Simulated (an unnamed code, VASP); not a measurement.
**One calculation of Sr3Pt, two programs**

Contents of INCAR:

```
SYSTEM = Sr3Pt
  PREC = Accurate
  ENCUT = 520
  EDIFF = 1E-7
  ISMEAR = 0
  SIGMA = 0.1
  LREAL = .False.
  LASPH = .True.
  NELM = 100
  ALGO = Normal
  ISIF = 2
  LWAVE = .False.
  LCHARG = .False.
  GGA = PE
  NBANDS = 28
```

The input KPOINTS:

```
Automatic mesh
0
Gamma
  4 4 4
  0 0 0
```

The input POSCAR:

```
Sr3Pt
1.0
    5.6375825500      0.0000000000      0.0000000000
    0.0000000000      5.6375825500      0.0000000000
    0.0000000000      0.0000000000      5.6375825500
Sr Pt
3 1
Direct
    0.5000000000      0.0000000000      0.0000000000
    0.0000000000      0.5000000000      0.0000000000
    0.0000000000      0.0000000000      0.5000000000
    0.5000000000      0.5000000000      0.5000000000
```

Input for the unnamed code:

```yaml
crystal:
  lattice:
    - [5.63758255, 0.0, 0.0]
    - [0.0, 5.63758255, 0.0]
    - [0.0, 0.0, 5.63758255]
  atoms:
    - { symbol: Sr, position: [0.5, 0.0, 0.0] }
    - { symbol: Sr, position: [0.0, 0.5, 0.0] }
    - { symbol: Sr, position: [0.0, 0.0, 0.5] }
    - { symbol: Pt, position: [0.5, 0.5, 0.5] }
basis:
  ecutwfc: 420
kpoints:
  mp_grid: { grid: [4, 4, 4] }
hamiltonian:
  xc: pbe
scf:
  occupations: { method: gaussian, width: 0.1 }
  lower_state_search: "off"
output:
  forces: true
  stress: true
  eigenvalues: true
```

Alike in both runs: task single point; functional PBE; k mesh 4 × 4 × 4; occupations gaussian, width 0.1 eV; no spin polarisation.

|  | VASP | unnamed code |
| --- | --- | --- |
| version | VASP 6.6.1 | unnamed code |
| potentials or method | VASP PAW PBE potentials, release 64 (Sr_sv, Pt) | scalar-relativistic, plane waves, PAW |
| plane-wave cutoff (eV) | 520 | 420 |
| valence electrons in the cell | 40 | 48 |

|  | VASP | unnamed code | unnamed code less VASP |
| --- | --- | --- | --- |
| gap on the k mesh at the Fermi level (eV) | none | none | - |
| pressure (GPa) | -3.8 | -3.8 | -0.01 |

A gap of «none» marks a metal or a gap that the smearing closes. VASP's potentials hold 40 valence electrons a cell and the unnamed code's 48, so a difference there can come from the potentials and not from the codes.

Neither program's run includes spin-orbit coupling.

Time and hardware:

- unnamed code: 3.3 s of wall time on 1 thread of an Arm Neoverse V1, started by `dft run input.yaml --threads 1 --pin off --max-ram 2048MiB --backend cpu --events-out ev --progress --plain --runs-dir out`.

Each run was timed once on a shared host, so it is rough. A time includes anything else that the run computed. The unnamed code was a development build. These times show the scale of the cost.
